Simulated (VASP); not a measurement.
Here is a VASP 6.6.1 calculation.

INCAR

```
SYSTEM = Ca27SbO26
PREC = Accurate
ENCUT = 520
EDIFF = 1E-6
ISMEAR = -1
SIGMA = 0.01
LREAL = Auto
LASPH = .TRUE.
NELM = 80
ALGO = Normal
ISIF = 2
LWAVE = .FALSE.
LCHARG = .FALSE.
GGA = PE
NBANDS = 248
NELECT = 432.0
LUSENCCL = .FALSE.
```

The input KPOINTS:

```
Automatic mesh
0
G
  2 2 2
  0 0 0
```

POSCAR

```
Ca27SbO26
1.0
    0.0000000000      7.2195000000      7.2195000000
    7.2195000000      0.0000000000      7.2195000000
    7.2195000000      7.2195000000      0.0000000000
Ca Sb O
27 1 26
Direct
    0.0008802630      0.0008802630      0.0008802630
   -0.0178160777     -0.0178160777      0.3511494110
    0.0008802630      0.0008802630      0.6640258775
   -0.0178160777      0.3511494110     -0.0178160777
   -0.0178160777      0.3511494110      0.3511494110
    0.0009588939      0.3323744395      0.6666666667
    0.0008802630      0.6640258775      0.0008802630
    0.0009588939      0.6666666667      0.3323744395
    0.0009588939      0.6666666667      0.6666666667
    0.3511494110     -0.0178160777     -0.0178160777
    0.3511494110     -0.0178160777      0.3511494110
    0.3323744395      0.0009588939      0.6666666667
    0.3511494110      0.3511494110     -0.0178160777
    0.3324530703      0.3324530703      0.3324530703
    0.3324530703      0.3324530703      0.6693074558
    0.3323744395      0.6666666667      0.0009588939
    0.3324530703      0.6693074558      0.3324530703
    0.3323744395      0.6666666667      0.6666666667
    0.6640258775      0.0008802630      0.0008802630
    0.6666666667      0.0009588939      0.3323744395
    0.6666666667      0.0009588939      0.6666666667
    0.6666666667      0.3323744395      0.0009588939
    0.6693074558      0.3324530703      0.3324530703
    0.6666666667      0.3323744395      0.6666666667
    0.6666666667      0.6666666667      0.0009588939
    0.6666666667      0.6666666667      0.3323744395
    0.6666666667      0.6666666667      0.6666666667
    0.1666666667      0.1666666667      0.1666666667
    0.1666666667      0.1666666667      0.5101652430
    0.1666666667      0.1666666667      0.8231680903
    0.1666666667      0.5101652430      0.1666666667
    0.1658275897      0.5002796923      0.5002796923
    0.1666666667      0.5101652430      0.8231680903
    0.1666666667      0.8231680903      0.1666666667
    0.1666666667      0.8231680903      0.5101652430
    0.1675057436      0.8330536410      0.8330536410
    0.5101652430      0.1666666667      0.1666666667
    0.5002796923      0.1658275897      0.5002796923
    0.5101652430      0.1666666667      0.8231680903
    0.5002796923      0.5002796923      0.1658275897
    0.5002796923      0.5002796923      0.5002796923
    0.5051903501      0.5051903501      0.8281429833
    0.5101652430      0.8231680903      0.1666666667
    0.5051903501      0.8281429833      0.5051903501
    0.5051903501      0.8281429833      0.8281429833
    0.8231680903      0.1666666667      0.1666666667
    0.8231680903      0.1666666667      0.5101652430
    0.8330536410      0.1675057436      0.8330536410
    0.8231680903      0.5101652430      0.1666666667
    0.8281429833      0.5051903501      0.5051903501
    0.8281429833      0.5051903501      0.8281429833
    0.8330536410      0.8330536410      0.1675057436
    0.8281429833      0.8281429833      0.5051903501
    0.8330536410      0.8330536410      0.8330536410
```

Potentials or basis: VASP PAW PBE potentials, release 64 (Ca_sv, Sb, O).

Command:

```sh
$ cat potpaw_PBE.64/Ca_sv/POTCAR potpaw_PBE.64/Sb/POTCAR potpaw_PBE.64/O/POTCAR > POTCAR
$ mpirun -np 1 vasp_std > vasp.out
```

(1) What does it give for the largest force?

Answers

(1) 0.024 eV/Å.

Caveat: the cell carries a net charge on a neutralising background, which shifts energy and pressure.

The PBE single point behind this (54 atoms in its input) took 3.4 min of wall time on one NVIDIA H100 GPU, with one MPI rank of Intel Xeon Platinum 8481C (Sapphire Rapids). The host and GPU were shared with other jobs, which can slow a run.
